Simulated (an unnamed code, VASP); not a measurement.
**Two plane-wave programs on SrSb2H**

INCAR

```
SYSTEM = SrSb2H
PREC = Accurate
ENCUT = 600
EDIFF = 1E-6
ISMEAR = 0
SIGMA = 0.1
LREAL = .FALSE.
LASPH = .TRUE.
NELM = 100
ALGO = Normal
ISIF = 3
LWAVE = .FALSE.
LCHARG = .FALSE.
GGA = PE
IBRION = 2
NSW = 90
EDIFFG = -0.04
```

The input KPOINTS:

```
Automatic mesh
0
G
  6 4 4
  0 0 0
```

The input POSCAR:

```
SrSb2H
1.0
    3.3184932900      0.0000000000      0.0000000000
    0.0000000000      4.9173593900      0.0000000000
    0.0000000000      0.0000000000      6.0601852000
Sr Sb H
1 2 1
Direct
    0.5000000000      0.0000000000      0.0000000000
    0.5000000000      0.5000000000      0.5000000000
    0.5000000000      0.5000000000      0.0000000000
    0.0000000000      0.5000000000      0.0000000000
```

Input for the unnamed code:

```yaml
crystal:
  lattice:
    - [3.31849329, 0.0, 0.0]
    - [0.0, 4.91735939, 0.0]
    - [0.0, 0.0, 6.0601852]
  atoms:
    - { symbol: Sr, position: [0.5, 0.0, 0.0] }
    - { symbol: Sb, position: [0.5, 0.5, 0.5] }
    - { symbol: Sb, position: [0.5, 0.5, 0.0] }
    - { symbol: H, position: [0.0, 0.5, 0.0] }
basis:
  ecutwfc: 420
kpoints:
  mp_grid: { grid: [6, 4, 4] }
hamiltonian:
  xc: pbe
scf:
  occupations: { method: gaussian, width: 0.1 }
  lower_state_search: "off"
output:
  forces: true
  stress: true
  eigenvalues: true
relax:
  adjacent_minimum: "off"
  f_tol: 0.04
  max_steps: 70
  cell: { stress_tol: 0.4 }
```

Alike in both runs: task relaxation of cell and atoms; functional PBE; k mesh 6 × 4 × 4; occupations gaussian, width 0.1 eV; no spin polarisation.

```csv
,VASP,unnamed code
version,VASP 6.6.1,unnamed code
potentials or method,"VASP PAW PBE potentials, release 64 (Sr_sv, Sb, H)","scalar-relativistic, plane waves, PAW"
plane-wave cutoff (eV),600,420
valence electrons in the cell,21,41
```

The unnamed code gave:

```
gap on the k mesh at the Fermi level, each at its own relaxed structure (eV)  : none
relaxed volume (Å³/atom)                                                      : 37.49
relaxed length of the cell vector where the two differ most in proportion (Å) : 4.066
```

Task: Estimate VASP's values.

Result: gap on the k mesh at the Fermi level, each at its own relaxed structure (eV): none; relaxed volume (Å³/atom): 37.49; relaxed length of the cell vector where the two differ most in proportion (Å): 3.835.

A gap of «none» marks a metal or a gap that the smearing closes. One of these differences is far larger than is usual between the two programs; its cause wasn't traced. VASP's potentials hold 21 valence electrons a cell and the unnamed code's 41, so a difference there can come from the potentials and not from the codes.

Spin-orbit coupling is off throughout. Noted on VASP's run: the volume moved by over 15 %.

Time and hardware:

- unnamed code: 116 s of wall time on 1 thread of an Arm Neoverse V1, started by `dft run input.yaml --threads 1 --pin off --max-ram 2048MiB --backend cpu --events-out ev --progress --plain --runs-dir out`.

Each time is that of a single run on a shared host, so it is rough. The unnamed code's time covers its whole relaxation, of 15 steps. The unnamed code was a development build. These times show the scale of the cost.
